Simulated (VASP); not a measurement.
Crystal: SiO2.

```
Si O
1.0
     4.98200    0.00000    0.00000
     0.00000    4.98200    0.00000
     0.00000    0.00000    6.96300
Si O
4 8
Direct
  0.79897 0.20103 0.75000
  0.70103 0.70103 0.50000
  0.20103 0.79897 0.25000
  0.29897 0.29897 0.00000
  0.10347 0.23989 0.82187
  0.26011 0.60347 0.07187
  0.89653 0.76011 0.32187
  0.73989 0.39653 0.57187
  0.60347 0.26011 0.92813
  0.76011 0.89653 0.67813
  0.39653 0.73989 0.42813
  0.23989 0.10347 0.17813
```

Base run:

- Program: VASP 6.6.1
- Functional: RPBE
- Potentials or basis: VASP PAW PBE potentials, release 64 (Si, O)
- Cutoff: 600 eV
- k mesh: 6 × 6 × 4
- Occupations: fermi-dirac, width 0.05 eV
- Spin: no spin polarisation

Its results: band gap on the k mesh 5.97 eV; pressure 8.6 GPa; largest force 0.509 eV/Å.

Problem. The run is repeated on the same cell with these changes: functional from RPBE to PBE; k mesh from 6 × 6 × 4 to 3 × 3 × 3. What comes out?

Solution. Band gap on the k mesh 5.76 eV; pressure 6.2 GPa; largest force 0.403 eV/Å.

Several settings changed at once.

Caveats: some runs use coarse meshes; the cell stands under pressure (at least some runs); the PAW data sets were made with another functional, which shifts forces and pressure a little (at least some runs).

A k mesh can miss the band edges.

Wall-clock times with 12 atoms in the input: PBE single point, 77 s; RPBE single point, 7.6 min. They ran on one MPI rank of virtual AMD Turin. Launch command: `mpirun -np 1 vasp_std > vasp.out`. This isn't a like-for-like benchmark. The hosts were shared with other jobs, which can slow a run.
